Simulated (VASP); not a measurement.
# Ga3Ir2 (Pm-3m) in VASP: notebook, part 2 of 2

VASP 6.6.1.

### Step 3. Single point, PBE

This run uses another cell than the first one, of 20.61 Å³/atom.

The input, INCAR:

```
  PREC = Accurate
  ENCUT = 520
  EDIFF = 1E-6
  ISMEAR = 0
  SIGMA = 0.1
  LREAL = False
  LASPH = True
  NELM = 60
  ALGO = Fast
  ISIF = 2
  LWAVE = False
  LCHARG = True
  GGA = PE
  LELF = True
  LVHAR = True
  NBANDS = 36
```

The input, KPOINTS:

```
regular mesh
0
Gamma
  4 4 4
```

The input, POSCAR:

```
Ga3Ir2
1.0
    4.6883849292      0.0000000000      0.0000000000
    0.0000000000      4.6883849292      0.0000000000
    0.0000000000      0.0000000000      4.6883849292
Ga Ir
3 2
Direct
    0.5000000000      0.0000000000      0.0000000000
    0.0000000000      0.5000000000      0.0000000000
    0.0000000000      0.0000000000      0.5000000000
    0.0000000000      0.0000000000      0.0000000000
    0.5000000000      0.5000000000      0.5000000000
```

Potentials or basis: VASP PAW PBE potentials, release 64 (Ga_d, Ir).

Launch:

```sh
cat potpaw_PBE.64/Ga_d/POTCAR potpaw_PBE.64/Ir/POTCAR > POTCAR
mpirun -np 1 vasp_std > vasp.out
```

OUTCAR:

```text
PREC = Accurate
   ENCUT = 520
   EDIFF = 1E-6
   ISMEAR = 0
   LREAL = False
   LASPH = True
   NELM = 60
   ISIF = 2
   GGA = PE

 ion  position               nearest neighbor table
   1  0.500  0.000  0.000-   4 2.34   4 2.34
   2  0.000  0.500  0.000-   4 2.34   4 2.34
   3  0.000  0.000  0.500-   4 2.34   4 2.34
   4  0.000  0.000  0.000-   1 2.34   2 2.34   3 2.34   3 2.34   2 2.34   1 2.34
   5  0.500  0.500  0.500-

  LATTYP: Found a simple cubic cell.
 ALAT       =     4.6883849292

  Lattice vectors:

 A1 = (   4.6883849292,   0.0000000000,   0.0000000000)
 A2 = (   0.0000000000,   4.6883849292,   0.0000000000)
 A3 = (   0.0000000000,   0.0000000000,   4.6883849292)

Analysis of symmetry for initial positions (statically):
=====================================================================
 Subroutine PRICEL returns:
 Original cell was already a primitive cell.

 Routine SETGRP: Setting up the symmetry group for a
 simple cubic supercell.

 Subroutine GETGRP returns: Found 48 space group operations
 (whereof 48 operations were pure point group operations)
 out of a pool of 48 trial point group operations.

The static configuration has the point symmetry O_h .

Analysis of symmetry for dynamics (positions and initial velocities):
=====================================================================
 Subroutine PRICEL returns:
 Original cell was already a primitive cell.

 Routine SETGRP: Setting up the symmetry group for a
 simple cubic supercell.

 Subroutine GETGRP returns: Found 48 space group operations
 (whereof 48 operations were pure point group operations)
 out of a pool of 48 trial point group operations.

The dynamic configuration has the point symmetry O_h .

 Subroutine INISYM returns: Found 48 space group operations
 (whereof 48 operations are pure point group operations),
 and found     1 'primitive' translations

----------------------------------------------------------------------------------------

                                     Primitive cell

  volume of cell :     103.0552

  direct lattice vectors                    reciprocal lattice vectors
     4.688384929  0.000000000  0.000000000     0.213293067  0.000000000  0.000000000
     0.000000000  4.688384929  0.000000000     0.000000000  0.213293067  0.000000000
     0.000000000  0.000000000  4.688384929     0.000000000  0.000000000  0.213293067

  length of vectors
     4.688384929  4.688384929  4.688384929     0.213293067  0.213293067  0.213293067

  position of ions in fractional coordinates (direct lattice)
     0.500000000  0.000000000  0.000000000
     0.000000000  0.500000000  0.000000000
     0.000000000  0.000000000  0.500000000
     0.000000000  0.000000000  0.000000000
     0.500000000  0.500000000  0.500000000

  ion indices of the primitive-cell ions
   primitive index   ion index
                 1           1
                 2           2
[... 23 lines left out ...]
     0.000000000  0.000000000  0.000000000

 Subroutine IBZKPT returns following result:
 ===========================================

 Found     10 irreducible k-points:

 Following reciprocal coordinates:
            Coordinates               Weight
  0.000000  0.000000  0.000000      1.000000
  0.250000  0.000000  0.000000      6.000000
  0.500000  0.000000  0.000000      3.000000
  0.250000  0.250000  0.000000     12.000000
  0.500000  0.250000  0.000000     12.000000
  0.500000  0.500000  0.000000      3.000000
  0.250000  0.250000  0.250000      8.000000
  0.500000  0.250000  0.250000     12.000000
  0.500000  0.500000  0.250000      6.000000
  0.500000  0.500000  0.500000      1.000000
   k-points           NKPTS =     10   k-points in BZ     NKDIM =     10   number of bands    NBANDS=     36
   number of dos      NEDOS =    301   number of ions     NIONS =      5
   total plane-waves  NPLWV =  46656
   dimension x,y,z NGX =    36 NGY =   36 NGZ =   36
   dimension x,y,z NGXF=    72 NGYF=   72 NGZF=   72
   ions per type =               3   2
   NGX,Y,Z   is equivalent  to a cutoff of  12.77, 12.77, 12.77 a.u.
   NGXF,Y,Z  is equivalent  to a cutoff of  25.53, 25.53, 25.53 a.u.
 SYSTEM =  unknown system
   PREC   = accura    normal or accurate (medium, high low for compatibility)
   ISTART =      0    job   : 0-new  1-cont  2-samecut
   ICHARG =      2    charge: 1-file 2-atom 10-const
   ISPIN  =      1    spin polarized calculation?
   LNONCOLLINEAR =      F non collinear calculations
   LSORBIT =      F    spin-orbit coupling
   LASPH  =      T    aspherical Exc in radial PAW
   ENCUT  =  520.0 eV  38.22 Ry    6.18 a.u.   8.72  8.72  8.72*2*pi/ulx,y,z
   NELM   =     60;   NELMIN=  2; NELMDL= -5     # of ELM steps
   EDIFF  = 0.1E-05   stopping-criterion for ELM
   LREAL  =      F    real-space projection
   EDIFFG = 0.1E-04   stopping-criterion for IOM
   NSW    =      0    number of steps for IOM
   IBRION =     -1    ionic relax: 0-MD 1-quasi-New 2-CG
   NFREE  =      0    steps in history (QN), initial steepest desc. (CG)
   ISIF   =      2    stress and relaxation
   ISYM   =      2    0-nonsym 1-usesym 2-fastsym
   POTIM  = 0.5000    time-step for ionic-motion
   TEBEG  =    0.0;   TEEND  =   0.0 temperature during run
   PSTRESS=    0.0 pullay stress
   NELECT =      57.0000    total number of electrons
   NUPDOWN=      -1.0000    fix difference up-down
   EMIN   =  10.00;   EMAX   =-10.00  energy-range for DOS
   EFERMI =   0.00;   METHOD = LEGACY
   ISMEAR =     0;   SIGMA  =   0.10  broadening in eV -4-tet -1-fermi 0-gaus
   EFERMI_NEDOS =   21; number of points for ismear=-14 and -15
   IALGO  =     68    algorithm
   IMIX   =      4    mixing-type and parameters
     AMIX     =   0.40;   BMIX     =  1.00
     AMIX_MAG =   1.60;   BMIX_MAG =  1.00
  volume/ion in A,a.u.               =      20.61       139.09
  Fermi-wavevector in a.u.,A,eV,Ry     =   1.343826  2.539464 24.570347  1.805870
  Thomas-Fermi vector in A             =   2.471869
   LORBIT       =      0    0 simple, 1 ext, 2 COOP (PROOUT), +10 PAW based schemes
   GGA     = PE    functional components
   LHFCALC =     F    Hartree Fock is set to
   AEXX    =    0.0000 exact exchange contribution
   IVDW    =     0    specifies the selected vdW correction
   LEPSILON=     F    determine dielectric tensor
   LRPA    =     F    only Hartree local field effects (RPA)
 non-spin polarized calculation
 RMM-DIIS sequential band-by-band and
 Gauss-broadening in eV      SIGMA  =   0.10
  energy-cutoff  :      520.00
  volume of cell :      103.06
 maximum number of plane-waves:      2800
 NGX is ok and might be reduce to    36

 number of electron      56.9999959 magnetization

 Free energy of the ion-electron system (eV)
  ---------------------------------------------------
  ext. energy  EPLUGINS =         0.00000000
  ---------------------------------------------------
  free energy    TOTEN  =       -23.72920269 eV

  energy without entropy =      -23.71917108  energy(sigma->0) =      -23.72418688

 E-fermi :   4.4732     XC(G=0): -10.8486

 val. band max:        4.4158273718   @ k =   0.0000   0.0000   0.0000
 cond. band min:       4.5903180816   @ k =   0.5000   0.2500   0.2500
 fundamental gap:      0.1744907097
 Fermi energy:         4.4731574719

 k-point     1 :       0.0000    0.0000    0.0000
  band No.  band energies     occupation
      1     -10.3994      2.00000
      2     -10.3561      2.00000
      3     -10.3561      2.00000
      4     -10.2903      2.00000
      5     -10.2903      2.00000
      6     -10.2903      2.00000
[... 379 lines left out ...]
     35      12.0616      0.00000
     36      12.0616      0.00000

------------------------ aborting loop because EDIFF is reached ----------------------------------------

  FORCE on cell =-STRESS in cart. coord.  units (eV):
  Direction    XX          YY          ZZ          XY          YZ          ZX
  --------------------------------------------------------------------------------------
  -------------------------------------------------------------------------------------
  Total        0.0181626      0.0181626      0.0181626     -0.0000000     -0.0000000     -0.0000000
  in kB        0.2823694      0.2823694      0.2823694     -0.0000000     -0.0000000     -0.0000000
  external PRESSURE =       0.2823694 kB  Pullay stress =       0.0000000 kB

 VOLUME and BASIS-vectors are now :
 -----------------------------------------------------------------------------
  energy-cutoff  :      520.00
  volume of cell :      103.06
      direct lattice vectors                 reciprocal lattice vectors
     4.688384929  0.000000000  0.000000000     0.213293067  0.000000000  0.000000000
     0.000000000  4.688384929  0.000000000     0.000000000  0.213293067  0.000000000
     0.000000000  0.000000000  4.688384929     0.000000000  0.000000000  0.213293067

 POSITION                                       TOTAL-FORCE (eV/Angst)
 -----------------------------------------------------------------------------------
      2.34419      0.00000      0.00000         0.000000      0.000000      0.000000
      0.00000      2.34419      0.00000         0.000000      0.000000      0.000000
      0.00000      0.00000      2.34419         0.000000      0.000000      0.000000
      0.00000      0.00000      0.00000         0.000000      0.000000      0.000000
      2.34419      2.34419      2.34419         0.000000      0.000000      0.000000
 -----------------------------------------------------------------------------------
    total drift:                                0.000000      0.000000     -0.000000

  FREE ENERGIE OF THE ION-ELECTRON SYSTEM (eV)
  ---------------------------------------------------
  free  energy   TOTEN  =       -23.7292026862 eV

  energy  without entropy=      -23.7191710813  energy(sigma->0) =      -23.72418688
```

Run time: 51 s. Hardware: 1 thread of Intel Xeon Platinum 8375C at 2.90GHz (Ice Lake), shared host; peak memory 0.21 GiB.

What came out:

```
Free energy            : -23.7292 eV
Pressure               : 0.0 GPa
Band gap on the k mesh : zero (an odd number of electrons rules out a gap without spin polarisation)
```

Caveat: spin-orbit coupling is left out, which moves the levels of the heavy elements.

### Step 4. Single point, PBE

This run uses another cell than the first one, of 20.58 Å³/atom.

The input, INCAR:

```
SYSTEM = Ga3Ir2
  PREC = Accurate
  ENCUT = 520
  EDIFF = 1E-7
  ISMEAR = 0
  SIGMA = 0.1
  LREAL = .False.
  LASPH = .True.
  NELM = 100
  ALGO = Fast
  ISIF = 2
  LWAVE = .False.
  LCHARG = .False.
  GGA = PE
  NBANDS = 36
```

The input, KPOINTS:

```
regular mesh
0
Gamma
  8 8 8
  0 0 0
```

Edit POSCAR of step 3 so:

```diff
@@ -2,5 +2,5 @@
 1.0
-    4.6883849292      0.0000000000      0.0000000000
-    0.0000000000      4.6883849292      0.0000000000
-    0.0000000000      0.0000000000      4.6883849292
+    4.6860637024      0.0000000000      0.0000000000
+    0.0000000000      4.6860637024      0.0000000000
+    0.0000000000      0.0000000000      4.6860637024
 Ga Ir
```

Launch:

```sh
cat potpaw_PBE.64/Ga_d/POTCAR potpaw_PBE.64/Ir/POTCAR > POTCAR
mpirun -np 1 vasp_std > vasp.out
```

It took 3.4 min on 1 thread of Intel Xeon Platinum 8375C at 2.90GHz (Ice Lake), shared host; peak memory 0.27 GiB.

It converged, with:

```yaml
Free_energy: -23.6256 eV
Pressure: 0.2 GPa
Band_gap_on_the_k_mesh: zero (an odd number of electrons rules out a gap without spin polarisation)
```

Levels at points of the mesh, in eV from the Fermi level:
| k point | band 25 | band 26 | band 27 | band 28 | band 29 | band 30 | band 31 | band 32 | band 33 | band 34 |
| --- | --- | --- | --- | --- | --- | --- | --- | --- | --- | --- |
| (0.00, 0.00, 0.00) | -0.92 | -0.92 | -0.49 | -0.49 | -0.49 | -0.03 | 2.91 | 2.91 | 4.00 | 4.00 |
| (0.50, 0.00, 0.00) | -1.45 | -0.62 | -0.60 | 0.38 | 1.20 | 1.20 | 2.60 | 2.91 | 3.26 | 3.26 |
| (0.50, 0.50, 0.00) | -0.57 | -0.57 | -0.41 | -0.33 | -0.32 | 1.02 | 2.10 | 2.10 | 4.15 | 5.14 |
| (0.50, 0.50, 0.50) | -0.73 | -0.35 | -0.35 | 0.11 | 0.11 | 0.11 | 0.95 | 0.95 | 0.95 | 7.64 |

Caveat: spin-orbit coupling is left out, which moves the levels of the heavy elements.

### Step 5. Relaxation of cell and atoms, PBE

The input, INCAR:

```
SYSTEM = Ga3Ir2
PREC     = Accurate       ! precision mode
ENCUT    = 600            ! plane-wave cutoff, eV
EDIFF    = 1E-6           ! SCF threshold, eV
ISMEAR   = 0              ! smearing method
SIGMA    = 0.1            ! smearing width, eV
LREAL    = .FALSE.        ! projectors in reciprocal space
LASPH    = .TRUE.         ! aspherical terms in the spheres
NELM     = 80             ! most SCF steps
ALGO     = Fast           ! electronic algorithm
ISIF     = 3              ! what is computed and relaxed
LWAVE    = .FALSE.        ! write WAVECAR
LCHARG   = .FALSE.        ! write CHGCAR
GGA      = PE             ! functional
IBRION   = 2              ! ionic algorithm
NSW      = 90             ! ionic steps
EDIFFG   = -0.04          ! ionic threshold
```

The input, KPOINTS:

```
regular mesh
0
G
  4 4 4
  0 0 0
```

Edit POSCAR of step 4 so:

```diff
@@ -2,5 +2,5 @@
 1.0
-    4.6860637024      0.0000000000      0.0000000000
-    0.0000000000      4.6860637024      0.0000000000
-    0.0000000000      0.0000000000      4.6860637024
+    4.5069662100      0.0000000000      0.0000000000
+    0.0000000000      4.5069662100      0.0000000000
+    0.0000000000      0.0000000000      4.5069662100
 Ga Ir
```

Launch:

```sh
cat potpaw_PBE.64/Ga_d/POTCAR potpaw_PBE.64/Ir/POTCAR > POTCAR
mpirun -np 1 vasp_std > vasp.out
```

Run time: 3.2 min. Hardware: 1 thread of Intel Xeon Platinum 8375C at 2.90GHz (Ice Lake), shared host; peak memory 0.23 GiB.

The run converged. Its results:

* Free energy: -23.7270 eV
* Relaxed volume: 20.65 Å³/atom
* Relaxed cell: a = 4.692 Å, b = 4.692 Å, c = 4.692 Å, α = 90.00°, β = 90.00°, γ = 90.00°
* Space group after relaxing (to 0.1 Å): Pm-3m (No. 221)
* Energy gained by relaxing: 95.6 meV/atom
* Ionic steps: 3
* Pressure after relaxing: -0.2 GPa
* Band gap on the k mesh: zero (an odd number of electrons rules out a gap without spin polarisation)

The path:
```
step  energy change (eV)  largest force (eV/Å)  pressure (GPa)  volume (Å³)
   1              0.0000                0.0000           14.90        91.55
   2             -0.0983                0.0000           -8.37       116.01
   3             -0.4781                0.0000           -0.18       103.27
```

Final structure:
```yaml
crystal:
  lattice:
    - [4.69170, 0.00000, 0.00000]
    - [0.00000, 4.69170, 0.00000]
    - [0.00000, 0.00000, 4.69170]
  atoms:
    - { symbol: Ga, position: [0.50000, 0.00000, 0.00000] }
    - { symbol: Ga, position: [0.00000, 0.50000, 0.00000] }
    - { symbol: Ga, position: [0.00000, 0.00000, 0.50000] }
    - { symbol: Ir, position: [0.00000, 0.00000, 0.00000] }
    - { symbol: Ir, position: [0.50000, 0.50000, 0.50000] }
```

Levels at points of the mesh, in eV from the Fermi level:
```csv
k point,band 25,band 26,band 27,band 28,band 29,band 30,band 31,band 32,band 33,band 34
"(0.00, 0.00, 0.00)",-0.90,-0.90,-0.47,-0.47,-0.47,-0.06,2.86,2.86,3.95,3.95
"(0.50, 0.00, 0.00)",-1.43,-0.59,-0.59,0.36,1.18,1.18,2.54,2.87,3.22,3.30
"(0.50, 0.50, 0.00)",-0.55,-0.55,-0.38,-0.31,-0.31,0.97,2.06,2.06,4.10,5.12
"(0.50, 0.50, 0.50)",-0.73,-0.32,-0.32,0.13,0.13,0.13,0.92,0.92,0.92,7.58
```

Caveat: spin-orbit coupling is left out, which moves the levels of the heavy elements.

### Step 6. Overview

| task | cell | k mesh | cutoff (eV) | gap on the mesh (eV) | pressure (GPa) |
| --- | --- | --- | --- | --- | --- |
| single point | a = 4.507 Å, 5 atoms | 4 × 4 × 4 | 520 | none | 14.9 |
| single point | a = 4.688 Å, 5 atoms | 4 × 4 × 4 | 520 | none | 0.0 |
| single point | a = 4.686 Å, 5 atoms | 8 × 8 × 8 | 520 | none | 0.2 |
| relaxation of cell and atoms | relaxed from a = 4.507 Å, 5 atoms | 4 × 4 × 4 | 600 | none | -0.2 |

Alike in all rows: level PBE; potentials or basis VASP PAW PBE potentials, release 64 (Ga_d, Ir); no spin polarisation; smearing gaussian 0.1 eV.

Caveats: spin-orbit coupling is left out, which moves the levels of the heavy elements; the cell stands under pressure (at least some runs).

Total energies depend on the potentials used, so only differences within one code and one set of settings carry meaning.

The gap in the log of VASP goes by the Fermi energy; the results here count the filled bands.